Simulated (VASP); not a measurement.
# CrO2 (P4_2/mnm) in VASP: notebook

Runs on CrO2. Level: PBE+U. Tasks: electric field gradients, single point.

All numbers are computed with VASP 6.6.1; they aren't measurements. Logs are shortened: lines on timing, memory, paths and dates and some standing lists are left out, and cuts for length are marked.

## (1) The cell of the first run

Symmetry: P4_2/mnm, No. 136, tetragonal system. The conventional cell has a = 4.479 Å, b = 4.479 Å, c = 2.973 Å, α = 90.00°, β = 90.00°, γ = 90.00°. Cr (site symmetry mmm) has 6 O at 1.92 to 1.94 Å within 2.5 Å. Within 2.5 Å of O (site symmetry m2m) lie 3 Cr at 1.92 to 1.94 Å and 1 O at 2.49 Å.

## (2) Electric field gradients, PBE+U, collinear spin, ferromagnetic start

The input, INCAR:

```
SYSTEM = CrO2
PREC = Accurate ; ENCUT = 520
EDIFF = 1E-8 ; ISMEAR = 0
SIGMA = 0.05 ; LREAL = .False.
LASPH = .True. ; NELM = 150
ALGO = Normal ; ISIF = 2
LWAVE = .False. ; LCHARG = .False.
ISPIN = 2 ; MAGMOM = 2.29 2.29 0 0 0 0
LORBIT = 11 ; LMAXMIX = 4
LDAU = .True. ; LDAUTYPE = 2
LDAUL = 2 -1 ; LDAUU = 3.7 0
LDAUJ = 0 0 ; LDAUPRINT = 1
GGA = PE ; LEFG = .True.
NBANDS = 37
```

The input, KPOINTS:

```
Automatic mesh
0
Gamma
  6 6 8
  0 0 0
```

The input, POSCAR:

```
CrO2
1.0
    4.4786656976      0.0000000000      0.0000000000
    0.0000000000      4.4786656976      0.0000000000
    0.0000000000      0.0000000000      2.9726996706
Cr O
2 4
Direct
    0.0000000000      0.0000000000      0.0000000000
    0.5000000000      0.5000000000      0.5000000000
    0.3031768207      0.3031768207      0.0000000000
    0.1968231793      0.8031768207      0.5000000000
    0.6968231793      0.6968231793      0.0000000000
    0.8031768207      0.1968231793      0.5000000000
```

Potentials or basis: VASP PAW PBE potentials, release 64 (Cr_pv, O).

On the command line:

```bash
$ cat potpaw_PBE.64/Cr_pv/POTCAR potpaw_PBE.64/O/POTCAR > POTCAR
$ mpirun -np 1 vasp_std > vasp.out
```

OUTCAR:

```text
SYSTEM = CrO2
   PREC = Accurate
   ENCUT = 520
   EDIFF = 1E-8
   ISMEAR = 0
   LREAL = .False.
   LASPH = .True.
   NELM = 150
   ISIF = 2
   ISPIN = 2
   LORBIT = 11
   GGA = PE

 ion  position               nearest neighbor table
   1  0.000  0.000  0.000-   3 1.92   5 1.92   4 1.94   6 1.94   4 1.94   6 1.94
   2  0.500  0.500  0.500-   4 1.92   6 1.92   5 1.94   3 1.94   3 1.94   5 1.94
   3  0.303  0.303  0.000-   1 1.92   2 1.94   2 1.94
   4  0.197  0.803  0.500-   2 1.92   1 1.94   1 1.94
   5  0.697  0.697  0.000-   1 1.92   2 1.94   2 1.94
   6  0.803  0.197  0.500-   2 1.92   1 1.94   1 1.94

  LATTYP: Found a simple tetragonal cell.
 ALAT       =     4.4786656976
 C/A-ratio  =     0.6637467209

  Lattice vectors:

 A1 = (   4.4786656976,   0.0000000000,   0.0000000000)
 A2 = (   0.0000000000,   4.4786656976,   0.0000000000)
 A3 = (   0.0000000000,   0.0000000000,   2.9726996706)

Analysis of symmetry for initial positions (statically):
=====================================================================
 Subroutine PRICEL returns:
 Original cell was already a primitive cell.

 Routine SETGRP: Setting up the symmetry group for a
 simple tetragonal supercell.

 Subroutine GETGRP returns: Found 16 space group operations
 (whereof  8 operations were pure point group operations)
 out of a pool of 16 trial point group operations.

The static configuration has the point symmetry D_2h.
 The point group associated with its full space group is D_4h.

Analysis of symmetry for dynamics (positions and initial velocities):
=====================================================================
 Subroutine PRICEL returns:
 Original cell was already a primitive cell.

 Routine SETGRP: Setting up the symmetry group for a
 simple tetragonal supercell.

 Subroutine GETGRP returns: Found 16 space group operations
 (whereof  8 operations were pure point group operations)
 out of a pool of 16 trial point group operations.

The dynamic configuration has the point symmetry D_2h.
 The point group associated with its full space group is D_4h.

Analysis of structural, dynamic, and magnetic symmetry:
=====================================================================
 Subroutine PRICEL returns:
 Original cell was already a primitive cell.

 Routine SETGRP: Setting up the symmetry group for a
 simple tetragonal supercell.

 Subroutine GETGRP returns: Found 16 space group operations
 (whereof  8 operations were pure point group operations)
 out of a pool of 16 trial point group operations.

The overall configuration has the point symmetry D_2h.
 The point group associated with its full space group is D_4h.

 Subroutine INISYM returns: Found 16 space group operations
 (whereof  8 operations are pure point group operations),
 and found     1 'primitive' translations

----------------------------------------------------------------------------------------

                                     Primitive cell

  volume of cell :      59.6277

  direct lattice vectors                    reciprocal lattice vectors
     4.478665698  0.000000000  0.000000000     0.223280787  0.000000000  0.000000000
     0.000000000  4.478665698  0.000000000     0.000000000  0.223280787  0.000000000
     0.000000000  0.000000000  2.972699671     0.000000000  0.000000000  0.336394561

  length of vectors
     4.478665698  4.478665698  2.972699671     0.223280787  0.223280787  0.336394561

  position of ions in fractional coordinates (direct lattice)
     0.000000000  0.000000000  0.000000000
     0.500000000  0.500000000  0.500000000
     0.303176821  0.303176821  0.000000000
     0.196823179  0.803176821  0.500000000
     0.696823179  0.696823179  0.000000000
     0.803176821  0.196823179  0.500000000

  ion indices of the primitive-cell ions
   primitive index   ion index
                 1           1
                 2           2
                 3           3
                 4           4
                 5           5
                 6           6

----------------------------------------------------------------------------------------

 KPOINTS: Automatic mesh

[... 142 lines left out ...]

atom =   2  type =  1  l = 2

 onsite density matrix

spin component  1

  0.5920  0.0000 -0.2487  0.0000  0.0000
  0.0000  0.6250  0.0000 -0.2412  0.0000
 -0.2487  0.0000  0.7786  0.0000  0.0000
  0.0000 -0.2412  0.0000  0.6250  0.0000
  0.0000  0.0000  0.0000  0.0000  0.5535

spin component  2

  0.2147  0.0000  0.1056  0.0000 -0.0000
  0.0000  0.1781  0.0000  0.1030  0.0000
  0.1056  0.0000  0.1255  0.0000  0.0000
  0.0000  0.1030  0.0000  0.1781  0.0000
 -0.0000  0.0000  0.0000  0.0000  0.0866

 occupancies and eigenvectors

  o =  0.0554  v =  0.0000  0.0000  0.0000  0.0000  0.0000 -0.5528 -0.0000  0.8333  0.0000 -0.0000      0.0000  0.0000  0.0000  0.0000  0.0000  0.0000  0.0000  0.0000  0.0000  0.0000
[... 19 lines left out ...]

 E-fermi :   4.8064     XC(G=0): -11.6458

 val. band max:        4.8010885019   @ k =   0.0000   0.0000   0.2500
 cond. band min:       4.8423711383   @ k =   0.1667   0.1667   0.3750
 fundamental gap:      0.0412826364
 Fermi energy:         4.8064350167

 spin component 1

 k-point     1 :       0.0000    0.0000    0.0000
  band No.  band energies     occupation
      1     -40.0239      1.00000
      2     -40.0239      1.00000
      3     -39.9593      1.00000
      4     -39.9593      1.00000
      5     -39.7720      1.00000
      6     -39.7605      1.00000
[... 1865 lines left out ...]
     35      16.0628      0.00000
     36      16.0628      0.00000

 [... further k-points ...]

 [bands above 36 left out]

------------------------ aborting loop because EDIFF is reached ----------------------------------------

  FORCE on cell =-STRESS in cart. coord.  units (eV):
  Direction    XX          YY          ZZ          XY          YZ          ZX
  --------------------------------------------------------------------------------------
  -------------------------------------------------------------------------------------
  Total        0.3178672      0.3178672      0.7717141      0.0000000      0.0000000      0.0000000
  in kB        8.5409864      8.5409864     20.7356983      0.0000000      0.0000000      0.0000000
  external PRESSURE =      12.6058904 kB  Pullay stress =       0.0000000 kB

 VOLUME and BASIS-vectors are now :
 -----------------------------------------------------------------------------
  energy-cutoff  :      520.00
  volume of cell :       59.63
      direct lattice vectors                 reciprocal lattice vectors
     4.478665698  0.000000000  0.000000000     0.223280787  0.000000000  0.000000000
     0.000000000  4.478665698  0.000000000     0.000000000  0.223280787  0.000000000
     0.000000000  0.000000000  2.972699671     0.000000000  0.000000000  0.336394561

 POSITION                                       TOTAL-FORCE (eV/Angst)
 -----------------------------------------------------------------------------------
      0.00000      0.00000      0.00000        -0.000000      0.000000      0.000000
      2.23933      2.23933      1.48635        -0.000000      0.000000      0.000000
      1.35783      1.35783      0.00000        -0.130542     -0.130542      0.000000
      0.88151      3.59716      1.48635         0.130542     -0.130542      0.000000
      3.12084      3.12084      0.00000         0.130542      0.130542      0.000000
      3.59716      0.88151      1.48635        -0.130542      0.130542      0.000000
 -----------------------------------------------------------------------------------
    total drift:                                0.000000      0.000000      0.000000

  FREE ENERGIE OF THE ION-ELECTRON SYSTEM (eV)
  ---------------------------------------------------
  free  energy   TOTEN  =       -44.3614318532 eV

  energy  without entropy=      -44.3598075572  energy(sigma->0) =      -44.36061971

 Electric field gradients (V/A^2)
---------------------------------------------------------------------
 ion       V_xx      V_yy      V_zz      V_xy      V_xz      V_yz
---------------------------------------------------------------------
   1      29.064    29.064   -58.127    -5.792    -0.000     0.000
   2      29.064    29.064   -58.127     5.792    -0.000     0.000
   3       4.851     4.851    -9.701    15.705     0.000    -0.000
   4       4.851     4.851    -9.701   -15.705    -0.000    -0.000
   5       4.851     4.851    -9.701    15.705    -0.000    -0.000
   6       4.851     4.851    -9.701   -15.705    -0.000     0.000
---------------------------------------------------------------------

 Electric field gradients after diagonalization (V/A^2)
 (convention: |V_zz| > |V_xx| > |V_yy|)
----------------------------------------------------------------------
 ion       V_xx      V_yy      V_zz     asymmetry (V_yy - V_xx)/ V_zz
----------------------------------------------------------------------
   1      34.856    23.272   -58.127       0.199
   2      34.856    23.272   -58.127       0.199
   3     -10.855    -9.701    20.556       0.056
   4     -10.855    -9.701    20.556       0.056
   5     -10.855    -9.701    20.556       0.056
   6     -10.855    -9.701    20.556       0.056
----------------------------------------------------------------------

           NMR quadrupolar parameters

 Cq : quadrupolar parameter    Cq=e*Q*V_zz/h
 eta: asymmetry parameters     (V_yy - V_xx)/ V_zz
 Q  : nuclear electric quadrupole moment in mb (millibarn)
----------------------------------------------------------------------
 ion       Cq(MHz)       eta       Q (mb)
----------------------------------------------------------------------
   1      -0.141       0.199       1.000
   2      -0.141       0.199       1.000
   3       0.050       0.056       1.000
   4       0.050       0.056       1.000
   5       0.050       0.056       1.000
   6       0.050       0.056       1.000
----------------------------------------------------------------------

 total charge

# of ion       s       p       d       tot
------------------------------------------
    1        0.355   6.433   3.923  10.711
    2        0.355   6.433   3.923  10.711
    3        1.570   3.454   0.000   5.024
    4        1.570   3.454   0.000   5.024
    5        1.570   3.454   0.000   5.024
    6        1.570   3.454   0.000   5.024
--------------------------------------------------
tot          6.992  26.681   7.846  41.519

 magnetization (x)

# of ion       s       p       d       tot
------------------------------------------
    1        0.029   0.035   2.387   2.450
    2        0.029   0.035   2.387   2.450
    3       -0.006  -0.213   0.000  -0.219
    4       -0.006  -0.213   0.000  -0.219
    5       -0.006  -0.213   0.000  -0.219
    6       -0.006  -0.213   0.000  -0.219
--------------------------------------------------
tot          0.032  -0.783   4.774   4.023
```

It took 4.1 min on 1 thread of Intel Xeon 8481C, shared host; peak memory 0.3 GiB.

Results:

| Item | Value |
| --- | --- |
| Free energy | -44.3614 eV |
| Pressure | 1.3 GPa |
| Largest force | 0.185 eV/Å |
| Band gap on the k mesh | zero (filled and empty bands overlap) |
| Net moment | 4.00 μB per cell |
| Site moments | Cr +2.45; O -0.22 μB |
| Largest electric field gradient by atom | Cr -58.1; O +20.6 V/Å² |
| Valence electrons inside the program's atomic spheres | Cr 10.71; O 5.02 |

Forces on the atoms (eV/Å):
```
Cr   0.000  0.000  0.000
Cr   0.000  0.000  0.000
O   -0.131 -0.131  0.000
O    0.131 -0.131  0.000
O    0.131  0.131  0.000
O   -0.131  0.131  0.000
```

Electric field gradients, principal values (V/Å²):
```tsv
atom	least	middle	greatest (by size)
1 Cr	23.272	34.856	-58.127
2 Cr	23.272	34.856	-58.127
3 O	-9.701	-10.855	20.556
4 O	-9.701	-10.855	20.556
5 O	-9.701	-10.855	20.556
6 O	-9.701	-10.855	20.556
```

Eigenvalues of the final occupation matrices:
```csv
site,spin,trace,eigenvalues
site 1 d,1,3.17,0.38 0.42 0.55 0.87 0.95
site 1 d,2,0.78,0.06 0.08 0.09 0.28 0.28
site 2 d,1,3.17,0.38 0.42 0.55 0.87 0.95
site 2 d,2,0.78,0.06 0.08 0.09 0.28 0.28
```

Caveat: without QUAD_EFG the Cq values of the log hold for a quadrupole moment of 1 mb, not for the nuclei; the run started ferromagnetic, and an antiferromagnetic order may lie lower in energy. The state reached can hang on the start; a lower one may exist.

## (3) Single point, PBE+U, collinear spin, ferromagnetic start

The input, INCAR:

```
ALGO = Normal ; EDIFF = 1E-6
ENCUT = 520 ; GGA = PE
ISIF = 2 ; ISMEAR = 0
ISPIN = 2 ; LASPH = True
LCHARG = False ; LDAU = True
LDAUJ = 0 0 ; LDAUL = 2 -1
LDAUPRINT = 1 ; LDAUTYPE = 2
LDAUU = 3.7 0 ; LMAXMIX = 4
LORBIT = 11 ; LREAL = False
LWAVE = False ; MAGMOM = 2.29 2.29 0 0 0 0
NBANDS = 37 ; NELM = 150
PREC = Accurate ; SIGMA = 0.05
```

The input, KPOINTS:

```
k-points
0
Gamma
  6 6 8
```

POSCAR is that of step 2.

Potentials or basis: VASP PAW PBE potentials, release 64 (Cr_pv, O).

On the command line:

```bash
$ cat potpaw_PBE.64/Cr_pv/POTCAR potpaw_PBE.64/O/POTCAR > POTCAR
$ mpirun -np 1 vasp_std > vasp.out
```

Wall time 2.2 min (1 thread of Intel Xeon 8481C, shared host); peak memory 0.3 GiB.

The run converged. Its results:

| Item | Value |
| --- | --- |
| Free energy | -44.3614 eV |
| Pressure | 1.2 GPa |
| Largest force | 0.184 eV/Å |
| Band gap on the k mesh | zero (filled and empty bands overlap) |
| Net moment | 4.00 μB per cell |
| Site moments | Cr +2.45; O -0.22 μB |
| Valence electrons inside the program's atomic spheres | Cr 10.71; O 5.02 |

Forces on the atoms (eV/Å):
```
Cr   0.000  0.000  0.000
Cr   0.000  0.000  0.000
O   -0.130 -0.130  0.000
O    0.130 -0.130  0.000
O    0.130  0.130  0.000
O   -0.130  0.130  0.000
```

Stress tensor (GPa, compression positive):
```
0.77 0.00 0.00
0.00 0.77 0.00
0.00 0.00 1.97
```

Levels at points of the mesh, in eV from the Fermi level:
Spin up:
```tsv
k point	band 23	band 24	band 25	band 26	band 27	band 28	band 29	band 30
(0.00, 0.00, 0.00)	-1.35	-1.08	-0.54	-0.54	0.05	1.14	1.36	4.03
(0.50, 0.00, 0.00)	-0.87	-0.87	-0.87	-0.87	0.39	0.39	3.57	3.57
(0.50, 0.50, 0.00)	-1.94	-1.94	-1.45	-1.45	1.05	1.05	2.85	2.85
(0.00, 0.00, 0.50)	-2.04	-2.04	0.12	0.12	0.35	0.35	2.71	2.71
(0.50, 0.00, 0.50)	-1.75	-1.75	-1.16	-1.16	0.74	0.74	1.93	1.93
(0.50, 0.50, 0.50)	-1.57	-1.57	-0.23	-0.23	0.04	0.04	3.21	3.21
```
Spin down:
| k point | band 20 | band 21 | band 22 | band 23 | band 24 | band 25 |
| --- | --- | --- | --- | --- | --- | --- |
| (0.00, 0.00, 0.00) | -1.03 | -1.03 | -0.66 | 2.71 | 2.74 | 2.86 |
| (0.50, 0.00, 0.00) | -2.29 | -1.39 | -1.39 | 3.25 | 3.25 | 3.60 |
| (0.50, 0.50, 0.00) | -2.12 | -1.78 | -1.78 | 2.63 | 2.63 | 3.15 |
| (0.00, 0.00, 0.50) | -2.97 | -2.11 | -2.11 | 3.23 | 3.23 | 3.79 |
| (0.50, 0.00, 0.50) | -2.46 | -1.69 | -1.69 | 2.52 | 2.52 | 3.62 |
| (0.50, 0.50, 0.50) | -1.87 | -1.26 | -1.26 | 2.93 | 2.93 | 3.79 |

Eigenvalues of the final occupation matrices:
```
    site  spin  trace               eigenvalues
site 1 d     1   3.17  0.38 0.42 0.55 0.87 0.95
site 1 d     2   0.78  0.06 0.08 0.09 0.28 0.28
site 2 d     1   3.17  0.38 0.42 0.55 0.87 0.95
site 2 d     2   0.78  0.06 0.08 0.09 0.28 0.28
```

Caveat: the run started ferromagnetic, and an antiferromagnetic order may lie lower in energy.

## (4) Single point, PBE+U, collinear spin, ferrimagnetic start (10.14 Å³/atom)

This run uses another cell than the first one, of 10.14 Å³/atom.

The input, INCAR:

```
SYSTEM = CrO2
PREC = Accurate
ENCUT = 520
EDIFF = 1E-6
ISMEAR = 0
SIGMA = 0.05
LREAL = .False.
LASPH = .True.
NELM = 150
ALGO = Normal
ISIF = 2
LWAVE = .False.
LCHARG = .False.
ISPIN = 2
MAGMOM = 2.33 2.33 -0.31 -0.31 -0.31 -0.31
LORBIT = 11
LMAXMIX = 4
LDAU = .True.
LDAUTYPE = 2
LDAUL = 2 -1
LDAUU = 3.7 0
LDAUJ = 0 0
LDAUPRINT = 1
GGA = PE
NBANDS = 37
```

The input, KPOINTS:

```
Automatic mesh
0
Gamma
  6 6 8
  0 0 0
```

The input, POSCAR:

```
CrO2
1.0
    4.5128675250      0.0000000000      0.0000000000
    0.0000000000      4.5128675250      0.0000000000
    0.0000000000      0.0000000000      2.9863680438
Cr O
2 4
Direct
    0.0000000000      0.0000000000      0.0000000000
    0.5000000000      0.5000000000      0.5000000000
    0.3036620986      0.3036620986      0.0000000000
    0.1963379014      0.8036620986      0.5000000000
    0.6963379014      0.6963379014      0.0000000000
    0.8036620986      0.1963379014      0.5000000000
```

On the command line:

```bash
$ cat potpaw_PBE.64/Cr_pv/POTCAR potpaw_PBE.64/O/POTCAR > POTCAR
$ mpirun -np 1 vasp_std > vasp.out
```

Wall time 2.7 min (1 thread of Intel Xeon 8481C, shared host); peak memory 0.3 GiB.

The run converged. Its results:

```yaml
Free_energy: -44.3560 eV
Pressure: -2.4 GPa
Largest_force: 0.174 eV/Å
Band_gap_on_the_k_mesh: zero (filled and empty bands overlap)
Net_moment: 4.00 μB per cell
Site_moments: Cr +2.49; O -0.24 μB
Valence_electrons_inside_the_program's_atomic_spheres: Cr 10.67; O 5.01
```

Forces in eV/Å, atoms in the order of the input:
```
Cr   0.000  0.000  0.000
Cr   0.000  0.000  0.000
O   -0.123 -0.123  0.000
O    0.123 -0.123  0.000
O    0.123  0.123  0.000
O   -0.123  0.123  0.000
```

Stress tensor (GPa, compression positive):
```
-2.77  0.00  0.00
 0.00 -2.77  0.00
 0.00  0.00 -1.71
```

Levels at points of the mesh, in eV from the Fermi level:
Spin up:
```tsv
k point	band 24	band 25	band 26	band 27	band 28	band 29
(0.00, 0.00, 0.00)	-1.04	-0.49	-0.49	0.10	1.05	1.31
(0.50, 0.00, 0.00)	-0.87	-0.83	-0.83	0.35	0.35	3.48
(0.50, 0.50, 0.00)	-1.87	-1.39	-1.39	0.99	0.99	2.76
(0.00, 0.00, 0.50)	-2.03	0.06	0.06	0.36	0.36	2.64
(0.50, 0.00, 0.50)	-1.76	-1.09	-1.09	0.71	0.71	1.88
(0.50, 0.50, 0.50)	-1.57	-0.19	-0.19	0.01	0.01	3.16
```
Spin down:
```tsv
k point	band 18	band 19	band 20	band 21	band 22	band 23	band 24	band 25	band 26	band 27
(0.00, 0.00, 0.00)	-2.90	-1.30	-1.02	-1.02	-0.66	2.78	2.85	2.90	3.19	3.19
(0.50, 0.00, 0.00)	-3.51	-2.23	-2.23	-1.38	-1.38	3.30	3.30	3.67	3.67	3.77
(0.50, 0.50, 0.00)	-2.41	-2.07	-2.07	-1.75	-1.75	2.69	2.69	3.21	3.21	3.82
(0.00, 0.00, 0.50)	-3.15	-2.87	-2.87	-2.08	-2.08	3.29	3.29	3.81	3.81	4.14
(0.50, 0.00, 0.50)	-3.23	-2.40	-2.40	-1.67	-1.67	2.60	2.60	3.62	3.62	4.15
(0.50, 0.50, 0.50)	-3.11	-1.82	-1.82	-1.25	-1.25	3.00	3.00	3.81	3.81	4.02
```

Eigenvalues of the final occupation matrices:
| site | spin | trace | eigenvalues |
| --- | --- | --- | --- |
| site 1 d | 1 | 3.18 | 0.38 0.41 0.58 0.86 0.95 |
| site 1 d | 2 | 0.76 | 0.05 0.07 0.08 0.27 0.27 |
| site 2 d | 1 | 3.18 | 0.38 0.41 0.58 0.86 0.95 |
| site 2 d | 2 | 0.76 | 0.05 0.07 0.08 0.27 0.27 |

## (5) Summary

| task | spin | cell | gap on the mesh (eV) | pressure (GPa) | moment (μB) | largest force (eV/Å) |
| --- | --- | --- | --- | --- | --- | --- |
| electric field gradients | collinear, ferromagnetic start | a = 4.479, b = 4.479, c = 2.973 Å, 6 atoms, atomic positions A | none | 1.3 | 4.00 | 0.18 |
| single point | collinear, ferromagnetic start | a = 4.479, b = 4.479, c = 2.973 Å, 6 atoms, atomic positions A | none | 1.2 | 4.00 | 0.18 |
| single point | collinear, ferrimagnetic start | a = 4.513, b = 4.513, c = 2.986 Å, 6 atoms, atomic positions B | none | -2.4 | 4.00 | 0.17 |

Alike in all rows: level PBE+U; potentials or basis VASP PAW PBE potentials, release 64 (Cr_pv, O); Cr d U = 3.7 eV; k mesh 6 × 6 × 8; cutoff (eV) 520; smearing gaussian 0.05 eV.

Caveats: the run started ferromagnetic, and an antiferromagnetic order may lie lower in energy (at least some runs).

Absolute energies hang on the potentials; compare differences alone.

The gap in the log of VASP goes by the Fermi energy; the results here count the filled bands.